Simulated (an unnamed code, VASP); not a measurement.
# C in VASP and in the unnamed code

INCAR

```
SYSTEM = C
  ALGO = Normal
  EDIFF = 1E-6
  ENCUT = 520
  GGA = PE
  ISIF = 2
  ISMEAR = 0
  LASPH = .TRUE.
  LCHARG = .FALSE.
  LREAL = .FALSE.
  LWAVE = .FALSE.
  NBANDS = 16
  NELM = 60
  PREC = Accurate
  SIGMA = 0.15
```

KPOINTS

```
k-points
0
G
  21 21 6
  0 0 0
```

Contents of POSCAR:

```
C
1.0
    1.1877575731     -2.0572043257      0.0000000000
    1.1877575731      2.0572043257      0.0000000000
    0.0000000000      0.0000000000      8.3856497982
C
4
Direct
    0.0833329406      0.9166670594      0.7503043452
    0.5833329406      0.4166670594      0.2496956548
    0.9166670594      0.0833329406      0.2496956548
    0.4166670594      0.5833329406      0.7503043452
```

Input for the unnamed code:

```yaml
crystal:
  lattice:
    - [1.1877575731, -2.0572043257, 0.0]
    - [1.1877575731, 2.0572043257, 0.0]
    - [0.0, 0.0, 8.3856497982]
  atoms:
    - { symbol: C, position: [0.0833329406, 0.9166670594, 0.7503043452] }
    - { symbol: C, position: [0.5833329406, 0.4166670594, 0.2496956548] }
    - { symbol: C, position: [0.9166670594, 0.0833329406, 0.2496956548] }
    - { symbol: C, position: [0.4166670594, 0.5833329406, 0.7503043452] }
basis:
  ecutwfc: 520.0
kpoints:
  mp_grid: { grid: [21, 21, 6] }
hamiltonian:
  xc: pbe
  pseudopotentials: { kind: paw, paw: { folder: soft_1 } }
scf:
  occupations: { method: gaussian, width: 0.15 }
output:
  forces: true
  stress: true
  eigenvalues: true
  write_density: true
  write_potential: true
  elf: true
  volumetric_format: npy
```

Change from the starting cell: volume 10.245 Å^3 an atom, stretch along a over the lengths across it, relative to the relaxed cell 1.0000.

Alike in both runs: task single point; functional PBE; k mesh 21 × 21 × 6; occupations gaussian, width 0.15 eV; no spin polarisation.

|  | VASP | unnamed code |
| --- | --- | --- |
| version | VASP 6.6.1 | unnamed code |
| potentials or method | VASP PAW PBE potentials, release 64 (C), cutoff 520 eV | scalar-relativistic, plane waves, PAW |
| valence electrons in the cell | 16 | 16 |

```tsv
	VASP	unnamed code	unnamed code less VASP
gap on the k mesh at the Fermi level (eV)	none	none	-
least direct gap on the mesh (eV)	0.00	0.00	0.000
```

A gap of «none» marks a metal or a gap that the smearing closes.

A gap of «none» marks a metal or a gap under the smearing width.

How long it took:

|  | VASP | unnamed code |
| --- | --- | --- |
| wall time | not given | 14 s |
| run on | 1 core | 2 threads |
| processor | AMD EPYC 7R13 (Zen 3) | Arm Neoverse V1 |
| launch command | `mpirun -np 1 vasp_std > vasp.out` | `dft run input.yaml --threads 2 --pin off --max-ram 4096MiB --backend cpu --events-out ev --progress --plain --runs-dir out` |

Each time is that of a single run on a host shared with other jobs, which can slow it. A time includes anything else that the run computed. The unnamed code was a development build.
